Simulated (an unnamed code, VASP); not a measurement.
# GaSb in VASP and in the unnamed code

```
CELL_PARAMETERS angstrom
3.94800 0.00000 0.00000
-1.97400 3.41907 0.00000
0.00000 0.00000 6.50468
ATOMIC_POSITIONS crystal
Ga 0.00000 0.00000 0.00000
Ga 0.00000 0.00000 0.50000
Sb 0.33333 0.66667 0.75000
Sb 0.66667 0.33333 0.25000
```

Alike in both runs: task single point; functional PBE; k mesh 6 × 6 × 4; occupations gaussian, width 0.1 eV; no spin polarisation.

```csv
,VASP,unnamed code
version,VASP 6.6.1,unnamed code
potentials or method,"VASP PAW PBE potentials, release 64 (Ga_d, Sb)","scalar-relativistic, plane waves, PAW"
plane-wave cutoff (eV),520,420
valence electrons in the cell,36,56
```

The unnamed code gave:

* gap on the k mesh at the Fermi level (eV): none
* pressure (GPa): 8.5
* traceless stress, the component that is largest in VASP (GPa): 1.55

Q: What did VASP give for the same quantities?

A: gap on the k mesh at the Fermi level (eV): none; pressure (GPa): 8.6; traceless stress, the component that is largest in VASP (GPa): 1.57.

A gap of «none» marks a metal or a gap that the smearing closes. VASP's potentials hold 36 valence electrons a cell and the unnamed code's 56, so a difference there can come from the potentials and not from the codes.

Neither program's run includes spin-orbit coupling.

How long it took:

|  | VASP | unnamed code |
| --- | --- | --- |
| wall time | not given | 3.6 s |
| run on | 1 core | 1 thread |
| processor | AMD EPYC 9R45 (Zen 5) | Arm Neoverse V2 |
| launch command | `mpirun -np 1 vasp_std > vasp.out` | `dft run input.yaml --threads 1 --pin off --max-ram 2048MiB --backend cpu --events-out ev --progress --plain --runs-dir out` |

Each run was timed once on a host shared with other jobs, which can slow it. A time includes anything else that the run computed. The unnamed code was a development build.
